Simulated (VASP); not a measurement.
# WS2 in VASP: further runs, part 2 of 2

VASP 6.6.1. Earlier steps stand in the parts before.

## Step 3: Single point, PBE (strain -3.0%)

Input file INCAR:

```
SYSTEM = WS2
  ALGO = Normal
  DIPOL = 0.5 0.5 0.292
  EDIFF = 1E-6
  ENCUT = 520
  GGA = PE
  IDIPOL = 3
  ISIF = 2
  ISMEAR = -1
  LASPH = .TRUE.
  LCHARG = .FALSE.
  LDIPOL = .TRUE.
  LREAL = .FALSE.
  LWAVE = .FALSE.
  NBANDS = 20
  NELM = 100
  PREC = Accurate
  SIGMA = 0.02
```

Input file KPOINTS:

```
k-points
0
G
  12 12 1
  0 0 0
```

Input file POSCAR:

```
WS2
1.0
    3.0849016993      0.0000000000      0.0000000000
   -1.5424508496      2.6716032398      0.0000000000
    0.0000000000      0.0000000000     30.8325707176
W S
1 2
Direct
    0.3333333333      0.6666666667      0.2918991116
    0.6666666667      0.3333333333      0.3435625034
    0.6666666667      0.3333333333      0.2402357198
```

Potentials or basis: VASP PAW PBE potentials, release 64 (W_sv, S).

Run with:

```bash
$ cat potpaw_PBE.64/W_sv/POTCAR potpaw_PBE.64/S/POTCAR > POTCAR
$ mpirun -np 1 vasp_std > vasp.out
```

OUTCAR:

```text
SYSTEM = WS2
   EDIFF = 1E-6
   ENCUT = 520
   GGA = PE
   ISIF = 2
   ISMEAR = -1
   LASPH = .TRUE.
   LREAL = .FALSE.
   NELM = 100
   PREC = Accurate

 ion  position               nearest neighbor table
   1  0.333  0.667  0.292-   2 2.39   3 2.39   2 2.39   3 2.39   2 2.39   3 2.39
   2  0.667  0.333  0.344-   1 2.39   1 2.39   1 2.39
   3  0.667  0.333  0.240-   1 2.39   1 2.39   1 2.39

  LATTYP: Found a hexagonal cell.
 ALAT       =     3.0849016993
 C/A-ratio  =     9.9946687846

  Lattice vectors:

 A1 = (   3.0849016993,   0.0000000000,   0.0000000000)
 A2 = (  -1.5424508496,   2.6716032398,   0.0000000000)
 A3 = (   0.0000000000,   0.0000000000,  30.8325707176)

Analysis of symmetry for initial positions (statically):
=====================================================================
 Subroutine PRICEL returns:
 Original cell was already a primitive cell.

 Routine SETGRP: Setting up the symmetry group for a
 hexagonal supercell.

 Subroutine GETGRP returns: Found 12 space group operations
 (whereof  6 operations were pure point group operations)
[... 167 lines left out ...]

 val. band max:       -2.9713598044   @ k =   0.3333   0.3333   0.0000
 cond. band min:      -1.0788662665   @ k =   0.1667   0.1667   0.0000
 fundamental gap:      1.8924935379
 Fermi energy:        -2.5242087668

 k-point     1 :       0.0000    0.0000    0.0000
  band No.  band energies     occupation
      1     -76.8767      2.00000
      2     -41.1936      2.00000
      3     -40.9288      2.00000
      4     -40.9288      2.00000
      5     -18.0676      2.00000
      6     -16.4312      2.00000
[... 426 lines left out ...]
     19       4.4394      0.00000
     20       6.4042      0.00000

------------------------ aborting loop because EDIFF is reached ----------------------------------------

 vacuum level on the upper side and lower side of the slab       (xc-potential included)        -0.008        -0.008

  FORCE on cell =-STRESS in cart. coord.  units (eV):
  Direction    XX          YY          ZZ          XY          YZ          ZX
  --------------------------------------------------------------------------------------
  -------------------------------------------------------------------------------------
  Total        3.7147992      3.7147992      1.0194490      0.0000000      0.0000000      0.0000000
  in kB       23.4219421     23.4219421      6.4276627      0.0000000      0.0000000      0.0000000
  external PRESSURE =      17.7571823 kB  Pullay stress =       0.0000000 kB

 VOLUME and BASIS-vectors are now :
 -----------------------------------------------------------------------------
  energy-cutoff  :      520.00
  volume of cell :      254.11
      direct lattice vectors                 reciprocal lattice vectors
     3.084901699  0.000000000  0.000000000     0.324159438  0.187153539  0.000000000
    -1.542450850  2.671603240  0.000000000     0.000000000  0.374307077  0.000000000
     0.000000000  0.000000000 30.832570718     0.000000000  0.000000000  0.032433235

 POSITION                                       TOTAL-FORCE (eV/Angst)
 -----------------------------------------------------------------------------------
     -0.00000      1.78107      9.00000        -0.000000      0.000000     -0.000000
      1.54245      0.89053     10.59292         0.000000     -0.000000      0.328603
      1.54245      0.89053      7.40708         0.000000     -0.000000     -0.328603
 -----------------------------------------------------------------------------------
    total drift:                                0.000000     -0.000000     -0.000013

  FREE ENERGIE OF THE ION-ELECTRON SYSTEM (eV)
  ---------------------------------------------------
  free  energy   TOTEN  =       -23.5605667639 eV

  energy  without entropy=      -23.5605667639  energy(sigma->0) =      -23.56056676

 vacuum level on the upper side and lower side of the slab         2.589         2.589
```

It took 4.5 min on 1 thread of AMD EPYC 7R13, shared host; peak memory 0.41 GiB.

Results:

* Free energy: -23.5606 eV
* Largest force: 0.329 eV/Å
* Band gap on the k mesh: 1.89 eV (least direct gap 2.27 eV)

Forces on the atoms (eV/Å):
```
W    0.000  0.000  0.000
S    0.000  0.000  0.329
S    0.000  0.000 -0.329
```

Caveat: the cell differs from its parent crystal (strain -3.0%); spin-orbit coupling is left out, which moves the levels of the heavy elements.

## Step 4: Single point, PBE

This run uses another cell than the first one.

Input file INCAR:

```
PREC = Accurate
ENCUT = 520
EDIFF = 1E-6
ISMEAR = -1
SIGMA = 0.02
LREAL = F
LASPH = T
NELM = 100
ALGO = Normal
ISIF = 2
LWAVE = F
LCHARG = T
LDIPOL = T
IDIPOL = 3
DIPOL = 0.5 0.5 0.292
GGA = PE
LELF = T
LVHAR = T
LVACPOTAV = T
NBANDS = 20
```

Input file KPOINTS:

```
Automatic mesh
0
Gamma
  12 12 1
```

Input file POSCAR:

```
WS2
1.0
    3.1803110302      0.0000000000      0.0000000000
   -1.5901555151      2.7542301441      0.0000000000
    0.0000000000      0.0000000000     30.8325707176
W S
1 2
Direct
    0.3333333333      0.6666666667      0.2918991116
    0.6666666667      0.3333333333      0.3424814393
    0.6666666667      0.3333333333      0.2413167839
```

Run with:

```bash
$ cat potpaw_PBE.64/W_sv/POTCAR potpaw_PBE.64/S/POTCAR > POTCAR
$ mpirun -np 1 vasp_std > vasp.out
```

Run time: 5.1 min. Hardware: 1 thread of AMD EPYC 7R13, shared host; peak memory 0.42 GiB.

The run converged. Its results:

```
Free energy            : -23.6692 eV
Largest force          : 0.284 eV/Å
Band gap on the k mesh : 1.81 eV
```

Forces in eV/Å, atoms in the order of the input:
```
W    0.000  0.000  0.000
S    0.000  0.000  0.284
S    0.000  0.000 -0.284
```

Levels at points of the mesh, in eV from the valence-band top:
```
           k point  band 10  band 11  band 12  band 13  band 14  band 15  band 16  band 17
(0.00, 0.00, 0.00)    -2.09    -1.65    -1.65    -0.01     2.90     2.90     3.08     3.08
(0.50, 0.00, 0.00)    -3.44    -2.12    -1.29    -0.92     2.86     3.33     4.09     4.78
```

Caveat: spin-orbit coupling is left out, which moves the levels of the heavy elements.

## Step 5: Single point, r2SCAN (strain -4.0%)

Input file POSCAR:

```
WS2
1.0
    3.0530985890      0.0000000000      0.0000000000
   -1.5265492945      2.6440609383      0.0000000000
    0.0000000000      0.0000000000     30.8325707176
W S
1 2
Direct
    0.3333333333      0.6666666667      0.2918991116
    0.6666666667      0.3333333333      0.3439514108
    0.6666666667      0.3333333333      0.2398468124
```

Input file INCAR.step1:

```
  ALGO = Normal
  DIPOL = 0.5 0.5 0.292
  EDIFF = 1E-4
  ENCUT = 520
  GGA = PE
  IDIPOL = 3
  ISMEAR = 0
  LASPH = T
  LCHARG = F
  LDIPOL = T
  LREAL = F
  LWAVE = T
  NBANDS = 20
  NELM = 80
  PREC = Accurate
  SIGMA = 0.01
```

Input file INCAR.step2:

```
  ALGO = Normal
  DIPOL = 0.5 0.5 0.292
  EDIFF = 1E-6
  ENCUT = 520
  IDIPOL = 3
  ISIF = 2
  ISMEAR = 0
  ISTART = 1
  LASPH = T
  LCHARG = F
  LDIPOL = T
  LMIXTAU = T
  LREAL = F
  LWAVE = F
  METAGGA = R2SCAN
  NBANDS = 20
  NELM = 80
  PREC = Accurate
  SIGMA = 0.01
```

Input file KPOINTS:

```
k-points
0
Gamma
  12 12 1
```

Run with:

```bash
$ cat potpaw_PBE.64/W_sv/POTCAR potpaw_PBE.64/S/POTCAR > POTCAR
$ cp INCAR.step1 INCAR
$ mpirun -np 1 vasp_std > vasp.out
$ cp INCAR.step2 INCAR
$ mpirun -np 1 vasp_std > vasp.out
```

It took 16 min on 1 thread of AMD EPYC 7R13, shared host; peak memory 0.44 GiB.

The run converged. Its results:

```yaml
Free_energy: -69.8491 eV
Largest_force: 0.028 eV/Å
Band_gap_on_the_k_mesh: 2.00 eV (least direct gap 2.59 eV)
```

Forces on the atoms (eV/Å):
```
W    0.000  0.000  0.000
S    0.000  0.000  0.028
S    0.000  0.000 -0.028
```

Levels at points of the mesh, in eV from the valence-band top:
```tsv
k point	band 11	band 12	band 13	band 14	band 15	band 16
(0.00, 0.00, 0.00)	-1.35	-1.35	-0.57	3.44	3.44	3.44
(0.50, 0.00, 0.00)	-2.67	-1.12	-1.03	3.67	3.76	4.46
```

Caveat: the cell differs from its parent crystal (strain -4.0%); the PAW data sets were made with another functional, which shifts forces and pressure a little; spin-orbit coupling is left out, which moves the levels of the heavy elements.

## Step 6: The runs side by side

| level | cell | smearing | gap on the mesh (eV) | largest force (eV/Å) |
| --- | --- | --- | --- | --- |
| PBE | a = 3.053, b = 3.053, c = 30.833 Å, angles 90.0, 90.0, 120.0°, 3 atoms, atomic positions A | fermi-dirac 0.02 eV | 1.83 | 0.34 |
| PBE | a = 3.085, b = 3.085, c = 30.833 Å, angles 90.0, 90.0, 120.0°, 3 atoms, atomic positions B | fermi-dirac 0.02 eV | 1.89 | 0.33 |
| PBE | a = 3.180, b = 3.180, c = 30.833 Å, angles 90.0, 90.0, 120.0°, 3 atoms, atomic positions C | fermi-dirac 0.02 eV | 1.81 | 0.28 |
| r2SCAN | a = 3.053, b = 3.053, c = 30.833 Å, angles 90.0, 90.0, 120.0°, 3 atoms, atomic positions A | gaussian 0.01 eV | 2.00 | 0.03 |

Alike in all rows: task single point; potentials or basis VASP PAW PBE potentials, release 64 (W_sv, S); no spin polarisation; k mesh 12 × 12 × 1; cutoff (eV) 520.

Caveats: spin-orbit coupling is left out, which moves the levels of the heavy elements; the PAW data sets were made with another functional, which shifts forces and pressure a little (at least some runs).

Absolute energies hang on the potentials; compare differences alone.
